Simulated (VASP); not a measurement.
# N (Fm-3m) in VASP: notebook

Runs on N. Level: LDA. Tasks: single point, relaxation of cell and atoms.

All numbers are computed with VASP 6.6.1; they aren't measurements. Logs are shortened: lines on timing, memory, paths and dates and some standing lists are left out, and cuts for length are marked.

## 1. The cell of the first run

The structure is cubic, space group Fm-3m (No. 225). Conventional cell: a = 3.108 Å, b = 3.108 Å, c = 3.108 Å, α = 90.00°, β = 90.00°, γ = 90.00°. Within 2.9 Å of N (site symmetry m-3m) lie 12 N at 2.20 Å.

## 2. Single point, LDA, collinear spin, ferromagnetic start

INCAR reads:

```
  ALGO = Normal
  EDIFF = 1E-6
  ENCUT = 600
  GGA = CA
  GGA_COMPAT = False
  ISIF = 2
  ISMEAR = 0
  ISPIN = 2
  LASPH = True
  LCHARG = False
  LORBIT = 11
  LREAL = False
  LWAVE = False
  MAGMOM = 1
  NBANDS = 12
  NELM = 200
  PREC = Accurate
  SIGMA = 0.1
```

KPOINTS reads:

```
k-points
0
Gamma
  10 10 10
```

POSCAR reads:

```
N
1.0
    0.0000000000      1.5538086100      1.5538086100
    1.5538086100      0.0000000000      1.5538086100
    1.5538086100      1.5538086100      0.0000000000
N
1
Direct
    0.0000000000      0.0000000000      0.0000000000
```

Potentials or basis: VASP PAW LDA potentials, release 64 (N).

On the command line:

```
$ cat potpaw_LDA.64/N/POTCAR > POTCAR
$ mpirun -np 1 vasp_std > vasp.out
```

OUTCAR:

```text
EDIFF = 1E-6
   ENCUT = 600
   GGA = CA
   ISIF = 2
   ISMEAR = 0
   ISPIN = 2
   LASPH = True
   LORBIT = 11
   LREAL = False
   NELM = 200
   PREC = Accurate

 ion  position               nearest neighbor table
   1  0.000  0.000  0.000-

  LATTYP: Found a face centered cubic cell.
 ALAT       =     3.1076172200

  Lattice vectors:

 A1 = (   0.0000000000,   1.5538086100,   1.5538086100)
 A2 = (   1.5538086100,   0.0000000000,   1.5538086100)
 A3 = (   1.5538086100,   1.5538086100,   0.0000000000)

Analysis of symmetry for initial positions (statically):
=====================================================================
 Subroutine PRICEL returns:
 Original cell was already a primitive cell.

 Routine SETGRP: Setting up the symmetry group for a
 face centered cubic supercell.

 Subroutine GETGRP returns: Found 48 space group operations
 (whereof 48 operations were pure point group operations)
 out of a pool of 48 trial point group operations.

The static configuration has the point symmetry O_h .

Analysis of symmetry for dynamics (positions and initial velocities):
=====================================================================
 Subroutine PRICEL returns:
 Original cell was already a primitive cell.

 Routine SETGRP: Setting up the symmetry group for a
 face centered cubic supercell.

 Subroutine GETGRP returns: Found 48 space group operations
 (whereof 48 operations were pure point group operations)
 out of a pool of 48 trial point group operations.

The dynamic configuration has the point symmetry O_h .

Analysis of structural, dynamic, and magnetic symmetry:
=====================================================================
 Subroutine PRICEL returns:
 Original cell was already a primitive cell.

 Routine SETGRP: Setting up the symmetry group for a
 face centered cubic supercell.

 Subroutine GETGRP returns: Found 48 space group operations
 (whereof 48 operations were pure point group operations)
 out of a pool of 48 trial point group operations.

The overall configuration has the point symmetry O_h .

 Subroutine INISYM returns: Found 48 space group operations
 (whereof 48 operations are pure point group operations),
 and found     1 'primitive' translations

----------------------------------------------------------------------------------------

                                     Primitive cell

  volume of cell :       7.5028

  direct lattice vectors                    reciprocal lattice vectors
     0.000000000  1.553808610  1.553808610    -0.321789953  0.321789953  0.321789953
     1.553808610  0.000000000  1.553808610     0.321789953 -0.321789953  0.321789953
     1.553808610  1.553808610  0.000000000     0.321789953  0.321789953 -0.321789953

  length of vectors
     2.197417210  2.197417210  2.197417210     0.557356548  0.557356548  0.557356548

  position of ions in fractional coordinates (direct lattice)
     0.000000000  0.000000000  0.000000000

  ion indices of the primitive-cell ions
   primitive index   ion index
                 1           1

----------------------------------------------------------------------------------------

 KPOINTS: k-points

Automatic generation of k-mesh.
 Grid dimensions read from file:
 generate k-points for:   10   10   10

 Generating k-lattice:

  Cartesian coordinates                     Fractional coordinates (reciprocal lattice)
    -0.032178995  0.032178995  0.032178995     0.100000000  0.000000000  0.000000000
     0.032178995 -0.032178995  0.032178995     0.000000000  0.100000000  0.000000000
     0.032178995  0.032178995 -0.032178995     0.000000000  0.000000000  0.100000000

  Length of vectors
     0.055735655  0.055735655  0.055735655

  Shift w.r.t. Gamma in fractional coordinates (k-lattice)
     0.000000000  0.000000000  0.000000000

 Subroutine IBZKPT returns following result:
 ===========================================

 Found     47 irreducible k-points:

 Following reciprocal coordinates:
            Coordinates               Weight
  0.000000  0.000000  0.000000      1.000000
  0.100000  0.000000  0.000000      8.000000
  0.200000  0.000000  0.000000      8.000000
  0.300000  0.000000  0.000000      8.000000
  0.400000  0.000000  0.000000      8.000000
  0.500000  0.000000  0.000000      4.000000
[... 16 lines left out ...]
  0.300000  0.300000  0.000000      6.000000
  0.400000  0.300000  0.000000     24.000000
 [... further k-points ...]
   k-points           NKPTS =     47   k-points in BZ     NKDIM =     47   number of bands    NBANDS=     12
   number of dos      NEDOS =    301   number of ions     NIONS =      1
   total plane-waves  NPLWV =   5832
   dimension x,y,z NGX =    18 NGY =   18 NGZ =   18
   dimension x,y,z NGXF=    36 NGYF=   36 NGZF=   36
   ions per type =               1
   NGX,Y,Z   is equivalent  to a cutoff of  13.62, 13.62, 13.62 a.u.
   NGXF,Y,Z  is equivalent  to a cutoff of  27.24, 27.24, 27.24 a.u.
 SYSTEM =  unknown system
   PREC   = accura    normal or accurate (medium, high low for compatibility)
   ISTART =      0    job   : 0-new  1-cont  2-samecut
   ICHARG =      2    charge: 1-file 2-atom 10-const
   ISPIN  =      2    spin polarized calculation?
   LNONCOLLINEAR =      F non collinear calculations
   LSORBIT =      F    spin-orbit coupling
   LASPH  =      T    aspherical Exc in radial PAW
   ENCUT  =  600.0 eV  44.10 Ry    6.64 a.u.   4.39  4.39  4.39*2*pi/ulx,y,z
   NELM   =    200;   NELMIN=  2; NELMDL= -5     # of ELM steps
   EDIFF  = 0.1E-05   stopping-criterion for ELM
   LREAL  =      F    real-space projection
   EDIFFG = 0.1E-04   stopping-criterion for IOM
   NSW    =      0    number of steps for IOM
   IBRION =     -1    ionic relax: 0-MD 1-quasi-New 2-CG
   NFREE  =      0    steps in history (QN), initial steepest desc. (CG)
   ISIF   =      2    stress and relaxation
   ISYM   =      2    0-nonsym 1-usesym 2-fastsym
   POTIM  = 0.5000    time-step for ionic-motion
   TEBEG  =    0.0;   TEEND  =   0.0 temperature during run
   PSTRESS=    0.0 pullay stress
   NELECT =       5.0000    total number of electrons
   NUPDOWN=      -1.0000    fix difference up-down
   EMIN   =  10.00;   EMAX   =-10.00  energy-range for DOS
   EFERMI =   0.00;   METHOD = LEGACY
   ISMEAR =     0;   SIGMA  =   0.10  broadening in eV -4-tet -1-fermi 0-gaus
   EFERMI_NEDOS =   21; number of points for ismear=-14 and -15
   IALGO  =     38    algorithm
   IMIX   =      4    mixing-type and parameters
     AMIX     =   0.40;   BMIX     =  1.00
     AMIX_MAG =   1.60;   BMIX_MAG =  1.00
  volume/ion in A,a.u.               =       7.50        50.63
  Fermi-wavevector in a.u.,A,eV,Ry     =   1.429960  2.702233 27.821008  2.044786
  Thomas-Fermi vector in A             =   2.549857
   LORBIT       =     11    0 simple, 1 ext, 2 COOP (PROOUT), +10 PAW based schemes
   GGA     = CA    functional components
   LHFCALC =     F    Hartree Fock is set to
   AEXX    =    0.0000 exact exchange contribution
   IVDW    =     0    specifies the selected vdW correction
   LEPSILON=     F    determine dielectric tensor
   LRPA    =     F    only Hartree local field effects (RPA)
 spin polarized calculation
 Gauss-broadening in eV      SIGMA  =   0.10
  energy-cutoff  :      600.00
  volume of cell :        7.50
 maximum number of plane-waves:       265
 NGX is ok and might be reduce to    18

 number of electron       5.0000000 magnetization      -0.0088870

 number of electron       5.0000000 magnetization       0.0007064

 Free energy of the ion-electron system (eV)
  ---------------------------------------------------
  ext. energy  EPLUGINS =         0.00000000
  ---------------------------------------------------
  free energy    TOTEN  =        -4.71843664 eV

  energy without entropy =       -4.71390204  energy(sigma->0) =       -4.71616934

 E-fermi :   5.3621     XC(G=0): -12.9822

 val. band max:        5.3353894945   @ k =  -0.4000   0.4000   0.2000
 cond. band min:       5.4264308200   @ k =   0.5000   0.5000   0.0000
 fundamental gap:      0.0910413255
 Fermi energy:         5.3620734626

 spin component 1

 k-point     1 :       0.0000    0.0000    0.0000
  band No.  band energies     occupation
      1     -14.7201      1.00000
      2       9.3589      0.00000
      3       9.3589      0.00000
      4       9.3589      0.00000
      5      28.9488      0.00000
      6      37.1485      0.00000
      7      37.1485      0.00000
      8      37.1485      0.00000
      9      41.8131      0.00000
     10      49.7815      0.00000
     11      49.7815      0.00000
     12      51.1715      0.00000

 k-point     2 :       0.1000    0.0000    0.0000
  band No.  band energies     occupation
      1     -14.3530      1.00000
      2       8.4142      0.00000
      3       9.2309      0.00000
      4       9.2309      0.00000
      5      29.2215      0.00000
      6      34.2982      0.00000
      7      37.5550      0.00000
      8      37.5550      0.00000
      9      45.1958      0.00000
     10      46.1764      0.00000
     11      46.1764      0.00000
     12      49.4737      0.00000

 k-point     3 :       0.2000    0.0000    0.0000
  band No.  band energies     occupation
      1     -13.2655      1.00000
      2       5.8823      0.00000
      3       8.9125      0.00000
      4       8.9125      0.00000
      5      29.5352      0.00000
      6      31.7078      0.00000
      7      37.7298      0.00000
      8      37.7298      0.00000
      9      44.3654      0.00000
     10      44.6775      0.00000
     11      44.6775      0.00000
     12      54.0860      0.00000
[... 286 lines left out ...]
 k-point    23 :       0.3000    0.3000    0.0000
  band No.  band energies     occupation
      1     -10.4574      1.00000
      2       4.2119      1.00000
      3       6.6149      0.00000
      4       6.6149      0.00000
      5      24.5919      0.00000
      6      26.2822      0.00000
      7      36.2154      0.00000
      8      42.2044      0.00000
      9      42.2044      0.00000
     10      55.0512      0.00000
     11      61.1405      0.00000
     12      63.2973      0.00000

 k-point    24 :       0.4000    0.3000    0.0000
  band No.  band energies     occupation
      1      -8.8205      1.00000
      2       2.3772      1.00000
      3       5.5904      0.00062
      4       6.2431      0.00000
      5      23.2489      0.00000
      6      26.0083      0.00000
      7      36.1173      0.00000
      8      42.5842      0.00000
      9      43.9502      0.00000
     10      57.4174      0.00000
     11      60.7229      0.00000
     12      65.9780      0.00000

 [... further k-points ...]

 spin component 2

 k-point     1 :       0.0000    0.0000    0.0000
  band No.  band energies     occupation
      1     -14.7191      1.00000
      2       9.3603      0.00000
      3       9.3603      0.00000
      4       9.3603      0.00000
      5      28.9495      0.00000
      6      37.1491      0.00000
      7      37.1491      0.00000
      8      37.1491      0.00000
      9      41.8134      0.00000
     10      49.7823      0.00000
     11      49.7823      0.00000
     12      51.1717      0.00000

 k-point     2 :       0.1000    0.0000    0.0000
  band No.  band energies     occupation
      1     -14.3520      1.00000
      2       8.4156      0.00000
      3       9.2322      0.00000
      4       9.2322      0.00000
      5      29.2222      0.00000
      6      34.2987      0.00000
      7      37.5556      0.00000
      8      37.5556      0.00000
      9      45.1962      0.00000
     10      46.1769      0.00000
     11      46.1769      0.00000
     12      49.4740      0.00000

 k-point     3 :       0.2000    0.0000    0.0000
  band No.  band energies     occupation
      1     -13.2645      1.00000
      2       5.8836      0.00000
      3       8.9139      0.00000
      4       8.9139      0.00000
      5      29.5359      0.00000
      6      31.7083      0.00000
      7      37.7303      0.00000
      8      37.7303      0.00000
      9      44.3657      0.00000
     10      44.6780      0.00000
     11      44.6780      0.00000
     12      54.0864      0.00000
[... 286 lines left out ...]
 k-point    23 :       0.3000    0.3000    0.0000
  band No.  band energies     occupation
      1     -10.4564      1.00000
      2       4.2131      1.00000
      3       6.6162      0.00000
      4       6.6162      0.00000
      5      24.5923      0.00000
      6      26.2827      0.00000
      7      36.2161      0.00000
      8      42.2050      0.00000
      9      42.2050      0.00000
     10      55.0520      0.00000
     11      61.1409      0.00000
     12      63.2977      0.00000

 k-point    24 :       0.4000    0.3000    0.0000
  band No.  band energies     occupation
      1      -8.8194      1.00000
      2       2.3784      1.00000
      3       5.5916      0.00059
      4       6.2444      0.00000
      5      23.2492      0.00000
      6      26.0088      0.00000
      7      36.1180      0.00000
      8      42.5847      0.00000
      9      43.9508      0.00000
     10      57.4182      0.00000
     11      60.7233      0.00000
     12      65.9789      0.00000

 [... further k-points ...]

------------------------ aborting loop because EDIFF is reached ----------------------------------------

  FORCE on cell =-STRESS in cart. coord.  units (eV):
  Direction    XX          YY          ZZ          XY          YZ          ZX
  --------------------------------------------------------------------------------------
  -------------------------------------------------------------------------------------
  Total       -0.5901806     -0.5901806     -0.5901806      0.0000000     -0.0000000      0.0000000
  in kB     -126.0297173   -126.0297173   -126.0297173      0.0000000     -0.0000000      0.0000000
  external PRESSURE =    -126.0297173 kB  Pullay stress =       0.0000000 kB

 VOLUME and BASIS-vectors are now :
 -----------------------------------------------------------------------------
  energy-cutoff  :      600.00
  volume of cell :        7.50
      direct lattice vectors                 reciprocal lattice vectors
     0.000000000  1.553808610  1.553808610    -0.321789953  0.321789953  0.321789953
     1.553808610  0.000000000  1.553808610     0.321789953 -0.321789953  0.321789953
     1.553808610  1.553808610  0.000000000     0.321789953  0.321789953 -0.321789953

 POSITION                                       TOTAL-FORCE (eV/Angst)
 -----------------------------------------------------------------------------------
      0.00000      0.00000      0.00000        -0.000000     -0.000000      0.000000
 -----------------------------------------------------------------------------------
    total drift:                                0.000000      0.000000     -0.000000

  FREE ENERGIE OF THE ION-ELECTRON SYSTEM (eV)
  ---------------------------------------------------
  free  energy   TOTEN  =        -4.7184366444 eV

  energy  without entropy=       -4.7139020389  energy(sigma->0) =       -4.71616934

 total charge

# of ion       s       p       d       tot
------------------------------------------
    1        1.422   1.824   0.000   3.246

 magnetization (x)

# of ion       s       p       d       tot
------------------------------------------
    1        0.000   0.000   0.000   0.000
```

Run time: 6.6 s. Hardware: 1 thread of Intel Xeon 8481C, shared host; peak memory 0.11 GiB.

Results:

* Free energy: -4.7184 eV
* Pressure: -12.6 GPa
* Net moment: 0.00 μB per cell
* Valence electrons inside the program's atomic spheres: N 3.25

Caveat: the cell stands under tension.

## 3. Relaxation of cell and atoms, LDA

This run uses another cell than the first one, of 7.05 Å³/atom.

INCAR reads:

```
SYSTEM = N
PREC = Accurate
ENCUT = 600
EDIFF = 1E-7
ISMEAR = 0
SIGMA = 0.1
LREAL = .FALSE.
LASPH = .TRUE.
NELM = 120
ALGO = Normal
ISIF = 3
LWAVE = .FALSE.
LCHARG = .FALSE.
GGA = CA
IBRION = 2
NSW = 100
EDIFFG = -0.005
GGA_COMPAT = .FALSE.
NELMIN = 4
```

KPOINTS reads:

```
regular mesh
0
G
  24 24 24
  0 0 0
```

POSCAR reads:

```
N
1.0
    0.0000000000      1.5217471438      1.5217471438
    1.5217471438      0.0000000000      1.5217471438
    1.5217471438      1.5217471438      0.0000000000
N
1
Direct
    0.0000000000      0.0000000000      0.0000000000
```

Potentials or basis: VASP PAW LDA potentials, release 64 (N).

On the command line:

```
$ cat potpaw_LDA.64/N/POTCAR > POTCAR
$ mpirun -np 1 vasp_std > vasp.out
```

Wall time 25 s (1 thread of Intel Xeon 8481C, shared host); peak memory 0.13 GiB.

The run converged. Its results:

* Free energy: -4.7384 eV
* Relaxed volume: 7.06 Å³/atom
* Relaxed cell: a = 2.153 Å, b = 2.153 Å, c = 2.153 Å, α = 60.00°, β = 60.00°, γ = 60.00°
* Space group after relaxing (to 0.1 Å): Fm-3m (No. 225)
* Energy gained by relaxing: 0.0 meV/atom
* Ionic steps: 3
* Pressure after relaxing: 0.0 GPa
* Band gap on the k mesh: zero (an odd number of electrons rules out a gap without spin polarisation)

Final structure:
```yaml
crystal:
  lattice:
    - [0.00000, 1.52244, 1.52244]
    - [1.52244, 0.00000, 1.52244]
    - [1.52244, 1.52244, 0.00000]
  atoms:
    - { symbol: N, position: [0.00000, 0.00000, 0.00000] }
```

Levels at points of the mesh, in eV from the Fermi level:
```csv
k point,band 1,band 2,band 3,band 4,band 5
"(0.00, 0.00, 0.00)",-20.82,4.38,4.38,4.38,25.20
"(0.50, 0.00, 0.00)",-13.28,-8.89,3.10,3.10,23.14
"(0.50, 0.50, 0.00)",-10.41,-7.30,0.12,0.12,15.20
```

Caveat: an odd number of electrons without spin polarisation forces a metal; a magnetic or distorted state may lie lower.

The gap in the log of VASP goes by the Fermi energy; the results here count the filled bands.